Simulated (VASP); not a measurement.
Here is a VASP 6.6.1 calculation.

The input INCAR:

```
PREC = Accurate
ENCUT = 600
EDIFF = 1E-6
ISMEAR = 0
SIGMA = 0.01
LREAL = F
LASPH = T
NELM = 120
ALGO = Normal
ISIF = 2
LWAVE = F
LCHARG = F
GGA = PS
IVDW = 12
NBANDS = 21
GGA_COMPAT = F
```

File KPOINTS:

```
Automatic mesh
0
Gamma
  12 12 12
```

The input POSCAR:

```
MgCdNCl
1.0
    1.7037662264      0.9836698894      6.1453548177
   -1.7037662264      0.9836698894      6.1453548177
    0.0000000000     -1.9673397789      6.1453548177
Mg Cd N Cl
1 1 1 1
Direct
    0.7748433730      0.7748433730      0.7748433730
    0.2242982260      0.2242982260      0.2242982260
    0.4925055534      0.4925055534      0.4925055534
    0.0083528478      0.0083528478      0.0083528478
```

Potentials or basis: VASP PAW PBE potentials, release 64 (Mg, Cd, N, Cl).

The run is started by

```console
$ cat potpaw_PBE.64/Mg/POTCAR potpaw_PBE.64/Cd/POTCAR potpaw_PBE.64/N/POTCAR potpaw_PBE.64/Cl/POTCAR > POTCAR
$ mpirun -np 1 vasp_std > vasp.out
```

(1) Predict the pressure.

(2) Estimate the dispersion energy per atom.

(3) Predict the band gap on the k mesh.

Answers

(1) -2.5 GPa.

(2) -0.261 eV.

(3) 0.56 eV (least direct gap 0.60 eV).

Caveat: three body term missing; semilocal functionals underestimate gaps, and a narrow one can read as zero; the PAW data sets were made with another functional, which shifts forces and pressure a little.

The PBEsol+D3(BJ) single point behind this (4 atoms in its input) took 17 min of wall time on one MPI rank of Intel Xeon Platinum 8259CL (Skylake/Cascade Lake). The host was shared with other jobs, which can slow a run.
